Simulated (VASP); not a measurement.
# SrB2Ir2 in VASP: further runs

Runs on SrB2Ir2. Level: PBE. Tasks: single point.

Program: VASP 6.6.1. These are calculated values, not measurements. Logs are shortened: lines on timing, memory, paths and dates and some standing lists are left out, and cuts for length are marked.

### Step 1. The cell of the first run

The cell holds a disordered packing, 10 atoms: a = 5.917 Å, b = 5.040 Å, c = 5.864 Å, α = 68.65°, β = 93.80°, γ = 83.03°.

### Step 2. Single point, PBE

Contents of INCAR:

```
PREC     = Accurate       # precision mode
ENCUT    = 420            # plane-wave cutoff, eV
EDIFF    = 1E-6           # SCF threshold, eV
ISMEAR   = -1             # smearing method
SIGMA    = 0.1            # smearing width, eV
LREAL    = False          # projectors in reciprocal space
LASPH    = True           # aspherical terms in the spheres
NELM     = 120            # most SCF steps
ALGO     = Normal         # electronic algorithm
ISIF     = 2              # what is computed and relaxed
LWAVE    = False          # write WAVECAR
LCHARG   = False          # write CHGCAR
GGA      = PE             # functional
NBANDS   = 45             # bands
GGA_COMPAT= False
```

Contents of KPOINTS:

```
Automatic mesh
0
Gamma
  3 3 3
```

Contents of POSCAR:

```
SrB2Ir2
1.0
    5.8515230000      0.6959720000     -0.5377820000
   -0.0917250000      4.8115060000     -1.4977710000
   -0.4073800000      3.6512040000      4.5703880000
Sr B Ir
2 4 4
Direct
    0.9370724475      0.8465915240      0.2718011969
    0.4062247533      0.0373942928      0.0508922760
    0.2366311305      0.4844755930      0.6318792750
    0.7557540801      0.4096966832      0.2565269626
    0.7887903223      0.6440474954      0.9358227132
    0.4429363994      0.4942960496      0.3575021445
    0.1683307053      0.0841802851      0.5836235377
    0.5468322206      0.7622910578      0.5835587624
    0.1723152676      0.6071327760      0.9564325642
    0.7141528324      0.1862655003      0.6632910823
```

Potentials or basis: VASP PAW PBE potentials, release 64 (Sr_sv, B, Ir).

On the command line:

```bash
cat potpaw_PBE.64/Sr_sv/POTCAR potpaw_PBE.64/B/POTCAR potpaw_PBE.64/Ir/POTCAR > POTCAR
mpirun -np 1 vasp_std > vasp.out
```

OUTCAR:

```text
PREC = Accurate
   ENCUT = 420
   EDIFF = 1E-6
   ISMEAR = -1
   LREAL = False
   LASPH = True
   NELM = 120
   ISIF = 2
   GGA = PE

 ion  position               nearest neighbor table
   1  0.937  0.847  0.272-   4 2.59   3 2.62   5 2.67   4 2.88   7 2.88   9 2.89   8 3.01   6 3.20
                             2 3.21   2 3.24  10 3.43  10 3.56   6 3.57   7 3.64  10 3.74   8 3.84
   2  0.406  0.037  0.051-   6 2.64   3 2.69   9 2.87   9 2.90   7 2.91   8 2.93  10 2.95   5 3.10
                             1 3.21   1 3.24   4 3.32   4 3.39   6 3.42   7 3.58   8 3.59   8 3.91
   3  0.237  0.484  0.632-   6 2.07   7 2.22   9 2.25   8 2.41   1 2.62   2 2.69
   4  0.756  0.410  0.257-   5 1.86   6 2.02  10 2.28   1 2.59   1 2.88   2 3.32   2 3.39
   5  0.789  0.644  0.936-   4 1.86   9 2.25   8 2.28  10 2.58   1 2.67   2 3.10
   6  0.443  0.494  0.358-   4 2.02   3 2.07  10 2.28   8 2.31   9 2.59   2 2.64   7 2.79   1 3.20
                             2 3.42   1 3.57
   7  0.168  0.084  0.584-   3 2.22   9 2.59   8 2.60  10 2.78   6 2.79   1 2.88   2 2.91  10 3.36
                             2 3.58   1 3.64   1 4.15
   8  0.547  0.762  0.584-   5 2.28   6 2.31   3 2.41   7 2.60  10 2.64  10 2.81   2 2.93   1 3.01
                             9 3.18   2 3.59   1 3.84   2 3.91
   9  0.172  0.607  0.956-   5 2.25   3 2.25   7 2.59   6 2.59   2 2.87   1 2.89   2 2.90   8 3.18
                             1 3.85   1 4.07
  10  0.714  0.186  0.663-   6 2.28   4 2.28   5 2.58   8 2.64   7 2.78   8 2.81   2 2.95   7 3.36
                             1 3.43   1 3.56   1 3.74   2 4.27

  LATTYP: Found a triclinic cell.
 ALAT       =    10.4354737690
 B/A-ratio  =     0.4829748684
 C/A-ratio  =     1.1276805098
 COS(alpha) =     0.0044743853
 COS(beta)  =     0.6761806691
 COS(gamma) =     0.6925961306

  Lattice vectors:

 A1 = (  -5.6275930000,   5.2758360000,  -7.0281480000)
 A2 = (  -0.0917250000,   4.8115060000,  -1.4977710000)
 A3 = (  -5.1284880000,  -3.1868740000, -10.1007650000)

Analysis of symmetry for initial positions (statically):
=====================================================================
 Subroutine PRICEL returns:
 Original cell was already a primitive cell.

 Routine SETGRP: Setting up the symmetry group for a
 triclinic supercell.

 Subroutine GETGRP returns: Found  1 space group operations
 (whereof  1 operations were pure point group operations)
 out of a pool of  2 trial point group operations.

The static configuration has the point symmetry C_1 .

Analysis of symmetry for dynamics (positions and initial velocities):
=====================================================================
 Subroutine PRICEL returns:
 Original cell was already a primitive cell.

 Routine SETGRP: Setting up the symmetry group for a
 triclinic supercell.

 Subroutine GETGRP returns: Found  1 space group operations
 (whereof  1 operations were pure point group operations)
 out of a pool of  2 trial point group operations.

The dynamic configuration has the point symmetry C_1 .

 Subroutine INISYM returns: Found  1 space group operations
 (whereof  1 operations are pure point group operations),
 and found     1 'primitive' translations

----------------------------------------------------------------------------------------

                                     Primitive cell

  volume of cell :     160.5201

  direct lattice vectors                    reciprocal lattice vectors
     5.851523000  0.695972000 -0.537782000     0.171063451  0.006412786  0.010124620
    -0.091725000  4.811506000 -1.497771000    -0.032048416  0.165241949 -0.134865563
    -0.407380000  3.651204000  4.570388000     0.009625804  0.054906341  0.175794070

  length of vectors
     5.917255100  5.040071570  5.863931751     0.171482757  0.215686631  0.184420491

  position of ions in fractional coordinates (direct lattice)
     0.937072448  0.846591524  0.271801197
     0.406224753  0.037394293  0.050892276
     0.236631131  0.484475593  0.631879275
     0.755754080  0.409696683  0.256526963
     0.788790322  0.644047495  0.935822713
     0.442936399  0.494296050  0.357502145
     0.168330705  0.084180285  0.583623538
     0.546832221  0.762291058  0.583558762
     0.172315268  0.607132776  0.956432564
     0.714152832  0.186265500  0.663291082

  ion indices of the primitive-cell ions
   primitive index   ion index
                 1           1
                 2           2
                 3           3
                 4           4
                 5           5
                 6           6
                 7           7
                 8           8
                 9           9
                10          10

----------------------------------------------------------------------------------------

 KPOINTS: Automatic mesh

Automatic generation of k-mesh.
 Grid dimensions read from file:
 generate k-points for:    3    3    3

 Generating k-lattice:

  Cartesian coordinates                     Fractional coordinates (reciprocal lattice)
     0.057021150  0.002137595  0.003374873     0.333333333  0.000000000 -0.000000000
    -0.010682805  0.055080650 -0.044955188     0.000000000  0.333333333 -0.000000000
     0.003208601  0.018302114  0.058598023    -0.000000000 -0.000000000  0.333333333

  Length of vectors
     0.057160919  0.071895544  0.061473497

  Shift w.r.t. Gamma in fractional coordinates (k-lattice)
     0.000000000  0.000000000  0.000000000

 Subroutine IBZKPT returns following result:
 ===========================================

 Found     14 irreducible k-points:

 Following reciprocal coordinates:
            Coordinates               Weight
  0.000000  0.000000  0.000000      1.000000
  0.333333 -0.000000  0.000000      2.000000
 -0.000000  0.333333  0.000000      2.000000
  0.333333  0.333333  0.000000      2.000000
 -0.333333  0.333333  0.000000      2.000000
  0.000000 -0.000000  0.333333      2.000000
  0.333333  0.000000  0.333333      2.000000
 -0.333333 -0.000000  0.333333      2.000000
  0.000000  0.333333  0.333333      2.000000
  0.333333  0.333333  0.333333      2.000000
 -0.333333  0.333333  0.333333      2.000000
  0.000000 -0.333333  0.333333      2.000000
  0.333333 -0.333333  0.333333      2.000000
 -0.333333 -0.333333  0.333333      2.000000
   k-points           NKPTS =     14   k-points in BZ     NKDIM =     14   number of bands    NBANDS=     45
   number of dos      NEDOS =    301   number of ions     NIONS =     10
   total plane-waves  NPLWV =  57600
   dimension x,y,z NGX =    40 NGY =   36 NGZ =   40
   dimension x,y,z NGXF=    80 NGYF=   72 NGZF=   80
   ions per type =               2   4   4
   NGX,Y,Z   is equivalent  to a cutoff of  11.24, 11.87, 11.34 a.u.
   NGXF,Y,Z  is equivalent  to a cutoff of  22.48, 23.75, 22.68 a.u.
 SYSTEM =  unknown system
   PREC   = accura    normal or accurate (medium, high low for compatibility)
   ISTART =      0    job   : 0-new  1-cont  2-samecut
   ICHARG =      2    charge: 1-file 2-atom 10-const
   ISPIN  =      1    spin polarized calculation?
   LNONCOLLINEAR =      F non collinear calculations
   LSORBIT =      F    spin-orbit coupling
   LASPH  =      T    aspherical Exc in radial PAW
   ENCUT  =  420.0 eV  30.87 Ry    5.56 a.u.   9.89  8.42  9.80*2*pi/ulx,y,z
   NELM   =    120;   NELMIN=  2; NELMDL= -5     # of ELM steps
   EDIFF  = 0.1E-05   stopping-criterion for ELM
   LREAL  =      F    real-space projection
   EDIFFG = 0.1E-04   stopping-criterion for IOM
   NSW    =      0    number of steps for IOM
   IBRION =     -1    ionic relax: 0-MD 1-quasi-New 2-CG
   NFREE  =      0    steps in history (QN), initial steepest desc. (CG)
   ISIF   =      2    stress and relaxation
   ISYM   =      2    0-nonsym 1-usesym 2-fastsym
   POTIM  = 0.5000    time-step for ionic-motion
   TEBEG  =    0.0;   TEEND  =   0.0 temperature during run
   PSTRESS=    0.0 pullay stress
   NELECT =      68.0000    total number of electrons
   NUPDOWN=      -1.0000    fix difference up-down
   EMIN   =  10.00;   EMAX   =-10.00  energy-range for DOS
   EFERMI =   0.00;   METHOD = LEGACY
   ISMEAR =    -1;   SIGMA  =   0.10  broadening in eV -4-tet -1-fermi 0-gaus
   EFERMI_NEDOS =   21; number of points for ismear=-14 and -15
   IALGO  =     38    algorithm
   IMIX   =      4    mixing-type and parameters
     AMIX     =   0.40;   BMIX     =  1.00
     AMIX_MAG =   1.60;   BMIX_MAG =  1.00
  volume/ion in A,a.u.               =      16.05       108.32
  Fermi-wavevector in a.u.,A,eV,Ry     =   1.229517  2.323451 20.568106  1.511713
  Thomas-Fermi vector in A             =   2.364402
   LORBIT       =      0    0 simple, 1 ext, 2 COOP (PROOUT), +10 PAW based schemes
   GGA     = PE    functional components
   LHFCALC =     F    Hartree Fock is set to
   AEXX    =    0.0000 exact exchange contribution
   IVDW    =     0    specifies the selected vdW correction
   LEPSILON=     F    determine dielectric tensor
   LRPA    =     F    only Hartree local field effects (RPA)
 non-spin polarized calculation
  energy-cutoff  :      420.00
  volume of cell :      160.52
 maximum number of plane-waves:      3150
   NGX = 19   NGY = 17   NGZ = 19

 number of electron      68.0000001 magnetization

 Free energy of the ion-electron system (eV)
  ---------------------------------------------------
  ext. energy  EPLUGINS =         0.00000000
  ---------------------------------------------------
  free energy    TOTEN  =       -60.05270802 eV

  energy without entropy =      -59.80658813  energy(sigma->0) =      -59.92964807

 E-fermi :   5.2541     XC(G=0): -11.2783

 val. band max:        5.2284662652   @ k =  -0.3333   0.3333   0.3333
 cond. band min:       5.2571317636   @ k =   0.0000  -0.0000   0.3333
 fundamental gap:      0.0286654985
 Fermi energy:         5.2540681562

 k-point     1 :       0.0000    0.0000    0.0000
  band No.  band energies     occupation
      1     -29.2143      2.00000
      2     -28.9545      2.00000
      3     -12.0309      2.00000
      4     -11.4922      2.00000
      5     -11.4017      2.00000
      6     -11.3437      2.00000
[... 661 lines left out ...]
     44       9.2785      0.00000
     45       9.5304      0.00000

------------------------ aborting loop because EDIFF is reached ----------------------------------------

  FORCE on cell =-STRESS in cart. coord.  units (eV):
  Direction    XX          YY          ZZ          XY          YZ          ZX
  --------------------------------------------------------------------------------------
  -------------------------------------------------------------------------------------
  Total       -4.2654526     -4.5882160    -11.1067544     -1.6941376     -2.3848159      0.4232444
  in kB      -42.5741873    -45.7957426   -110.8583518    -16.9094670    -23.8032417      4.2244723
  external PRESSURE =     -66.4094272 kB  Pullay stress =       0.0000000 kB

 VOLUME and BASIS-vectors are now :
 -----------------------------------------------------------------------------
  energy-cutoff  :      420.00
  volume of cell :      160.52
      direct lattice vectors                 reciprocal lattice vectors
     5.851523000  0.695972000 -0.537782000     0.171063451  0.006412786  0.010124620
    -0.091725000  4.811506000 -1.497771000    -0.032048416  0.165241949 -0.134865563
    -0.407380000  3.651204000  4.570388000     0.009625804  0.054906341  0.175794070

 POSITION                                       TOTAL-FORCE (eV/Angst)
 -----------------------------------------------------------------------------------
      5.29492      5.71796     -0.52970        -0.117226      1.051385      0.013921
      2.35287      0.64846     -0.04187         0.816618      1.159815      0.066308
      1.08280      4.80287      2.03504         1.501607      0.078231      0.075818
      4.28023      3.43387      0.15236        -1.456747      0.075171      0.030194
      4.17531      7.06469      2.88824         0.471688     -0.755726      0.028858
      2.40087      3.99189      0.65538         0.020656     -0.459279      1.570420
      0.73951      2.65312      2.45078        -0.009935      2.868885     -1.494769
      2.89215      6.17904      1.23128        -0.867064     -1.344822      2.712222
      0.56299      6.53328      3.36925        -0.779106     -1.443108     -0.512807
      3.89159      3.81506      2.36846         0.419507     -1.230551     -2.490165
 -----------------------------------------------------------------------------------
    total drift:                                0.000015      0.000320     -0.000346

  FREE ENERGIE OF THE ION-ELECTRON SYSTEM (eV)
  ---------------------------------------------------
  free  energy   TOTEN  =       -60.0527080208 eV

  energy  without entropy=      -59.8065881262  energy(sigma->0) =      -59.92964807
```

It took 96 s on 1 thread of Intel Xeon 8481C, shared host; peak memory 0.26 GiB.

Results:

| Property | Result |
| --- | --- |
| Free energy | -60.0527 eV |
| Pressure | -6.6 GPa |
| Largest force | 3.235 eV/Å |
| Band gap on the k mesh | 0.03 eV (least direct gap 0.08 eV) |

Forces on the atoms (eV/Å):
```
Sr  -0.117  1.051  0.014
Sr   0.817  1.160  0.066
B    1.502  0.078  0.076
B   -1.457  0.075  0.030
B    0.472 -0.756  0.029
B    0.021 -0.459  1.570
Ir  -0.010  2.869 -1.495
Ir  -0.867 -1.345  2.712
Ir  -0.779 -1.443 -0.513
Ir   0.420 -1.231 -2.490
```

Caveat: the k points lie up to 0.45 Å⁻¹ apart; spin-orbit coupling is left out, which moves the levels of the heavy elements.

(Continued in part 2 of 2.)

The gap in the log of VASP goes by the Fermi energy; the results here count the filled bands.